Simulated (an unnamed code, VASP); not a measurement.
Two plane-wave programs on Al2Ru

```
Al Ru
1.0
     0.00000    3.98765    4.38508
     2.35057    0.00000    4.38508
     2.35057    3.96291   -0.02720
Al Ru
4 2
Direct
  0.07785 0.42190 0.07873
  0.42069 0.07905 0.41996
  0.17215 0.82810 0.17127
  0.82931 0.17095 0.83004
  0.74998 0.75017 0.74977
  0.50002 0.49983 0.50023
```

Alike in both runs: task single point; functional PBEsol; k mesh 10 × 10 × 10; occupations gaussian, width 0.01 eV; no spin polarisation.

|  | VASP | unnamed code |
| --- | --- | --- |
| version | VASP 6.6.1 | unnamed code |
| potentials or method | VASP PAW PBE potentials, release 64 (Al, Ru_pv), cutoff 520 eV | scalar-relativistic, plane waves, PAW |
| valence electrons in the cell | 40 | 44 |

```tsv
	VASP	unnamed code	unnamed code less VASP
gap on the k mesh at the Fermi level (eV)	0.06	0.07	0.000
least direct gap on the mesh (eV)	1.21	1.21	+0.001
pressure (GPa)	0.0	-0.1	-0.11
traceless stress, the component that is largest in VASP (GPa)	0.85	0.87	+0.021
```

VASP's potentials were made for PBE, not for PBEsol. VASP's potentials hold 40 valence electrons a cell and the unnamed code's 44, so a difference there can come from the potentials and not from the codes.

Time and hardware:

- unnamed code: 87 s of wall time on 1 thread of an Intel Xeon Platinum 8488C (Sapphire Rapids), started by `dft run input.yaml --threads 1 --pin off --max-ram 2560MiB --backend cpu --events-out ev --progress --plain --runs-dir out`.

Each time is that of a single run on a host shared with other jobs, which can slow it. A time includes anything else that the run computed. The unnamed code was a development build. These times show the scale of the cost.
